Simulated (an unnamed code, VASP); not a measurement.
**In2GaAs3 in VASP and in the unnamed code**

Contents of INCAR:

```
SYSTEM = In2GaAs3
  PREC = Accurate
  ENCUT = 500
  EDIFF = 1E-7
  ISMEAR = 0
  SIGMA = 0.1
  LREAL = .FALSE.
  LASPH = .TRUE.
  NELM = 120
  ALGO = Normal
  ISIF = 3
  LWAVE = .FALSE.
  LCHARG = .FALSE.
  GGA = PE
  IBRION = 2
  NSW = 90
  EDIFFG = -0.04
  GGA_COMPAT = .FALSE.
  NELMIN = 4
```

The input KPOINTS:

```
Automatic mesh
0
G
  6 6 6
  0 0 0
```

Contents of POSCAR:

```
In2GaAs3
1.0
    2.8839360068      1.6650412298      5.5093122653
   -2.8839360068      1.6650412298      5.5093122653
    0.0000000000     -3.3300824597      5.5093122653
In Ga As
2 1 3
Direct
    0.8158497318      0.8158497318      0.8158497318
    0.1841502682      0.1841502682      0.1841502682
    0.0000000000      0.0000000000      0.0000000000
    0.5000000000      0.5000000000      0.0000000000
    0.0000000000      0.5000000000      0.5000000000
    0.5000000000      0.0000000000      0.5000000000
```

Input for the unnamed code:

```yaml
crystal:
  lattice:
    - [2.8839360068, 1.6650412298, 5.5093122653]
    - [-2.8839360068, 1.6650412298, 5.5093122653]
    - [0.0, -3.3300824597, 5.5093122653]
  atoms:
    - { symbol: In, position: [0.8158497318, 0.8158497318, 0.8158497318] }
    - { symbol: In, position: [0.1841502682, 0.1841502682, 0.1841502682] }
    - { symbol: Ga, position: [0.0, 0.0, 0.0] }
    - { symbol: As, position: [0.5, 0.5, 0.0] }
    - { symbol: As, position: [0.0, 0.5, 0.5] }
    - { symbol: As, position: [0.5, 0.0, 0.5] }
basis:
  ecutwfc: 420
kpoints:
  mp_grid: { grid: [6, 6, 6] }
hamiltonian:
  xc: pbe
scf:
  occupations: { method: gaussian, width: 0.1 }
  lower_state_search: "off"
output:
  forces: true
  stress: true
  eigenvalues: true
relax:
  adjacent_minimum: "off"
  f_tol: 0.04
  max_steps: 70
  cell: { stress_tol: 0.4 }
```

Alike in both runs: task relaxation of cell and atoms; functional PBE; k mesh 6 × 6 × 6; occupations gaussian, width 0.1 eV; no spin polarisation.

|  | VASP | unnamed code |
| --- | --- | --- |
| version | VASP 6.6.1 | unnamed code |
| potentials or method | VASP PAW PBE potentials, release 64 (In_d, Ga_d, As) | scalar-relativistic, plane waves, PAW |
| plane-wave cutoff (eV) | 500 | 420 |
| valence electrons in the cell | 54 | 84 |

|  | VASP | unnamed code | unnamed code less VASP |
| --- | --- | --- | --- |
| gap on the k mesh at the Fermi level, each at its own relaxed structure (eV) | none | none | - |
| relaxed volume (Å³/atom) | 25.82 | 25.88 | +0.058 |
| relaxed length of the cell vector where the two differ most in proportion (Å) | 6.407 | 6.424 | +0.0162 |

A gap of «none» marks a metal or a gap that the smearing closes. VASP's potentials hold 54 valence electrons a cell and the unnamed code's 84, so a difference there can come from the potentials and not from the codes.

How long it took:

|  | VASP | unnamed code |
| --- | --- | --- |
| wall time | not given | 28 s |
| run on | 1 core | 1 thread |
| processor | Intel Xeon 8259CL | Intel Xeon 6975P-C (Granite Rapids) |
| launch command | `mpirun -np 1 vasp_std > vasp.out` | `dft run input.yaml --threads 1 --pin off --max-ram 2560MiB --backend cpu --events-out ev --progress --plain --runs-dir out` |

Each time is that of a single run on a shared host, so it is rough. The unnamed code's time covers its whole relaxation, of 4 steps. The unnamed code was a development build. These times show the scale of the cost.
